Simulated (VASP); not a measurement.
Here is a VASP 6.6.1 calculation.

INCAR

```
SYSTEM = CdS
PREC = Accurate
ENCUT = 500
EDIFF = 1E-6
ISMEAR = 0
SIGMA = 0.01
LREAL = .FALSE.
LASPH = .TRUE.
NELM = 120
ALGO = Normal
ISIF = 2
LWAVE = .FALSE.
LCHARG = .FALSE.
GGA = PE
NBANDS = 26
GGA_COMPAT = .FALSE.
```

KPOINTS

```
Automatic mesh
0
G
  6 6 4
  0 0 0
```

Contents of POSCAR:

```
CdS
1.0
    4.4085295975      0.0000000000      0.0000000000
   -2.2042647988      3.8178986248      0.0000000000
    0.0000000000      0.0000000000      5.7481181164
Cd S
2 2
Direct
    0.3333333333      0.6666666667      0.2500000000
    0.6666666667      0.3333333333      0.7500000000
    0.6666666667      0.3333333333      0.2500000000
    0.3333333333      0.6666666667      0.7500000000
```

Potentials or basis: VASP PAW PBE potentials, release 64 (Cd, S).

The run is started by

```bash
$ cat potpaw_PBE.64/Cd/POTCAR potpaw_PBE.64/S/POTCAR > POTCAR
$ mpirun -np 1 vasp_std > vasp.out
```

Q: What does it give for the band gap on the k mesh?

A: 0.99 eV (least direct gap 1.26 eV).

Q: What does it give for the pressure?

A: 1.8 GPa.

Stress tensor (GPa, compression positive):
```
1.82 0.00 0.00
0.00 1.82 0.00
0.00 0.00 1.70
```

A k mesh can miss the band edges.

Run time: the PBE single point behind this (4 atoms in its input) needed 38 s of wall time on one MPI rank of AMD EPYC 7R43 (Zen 3). The host was shared with other jobs.
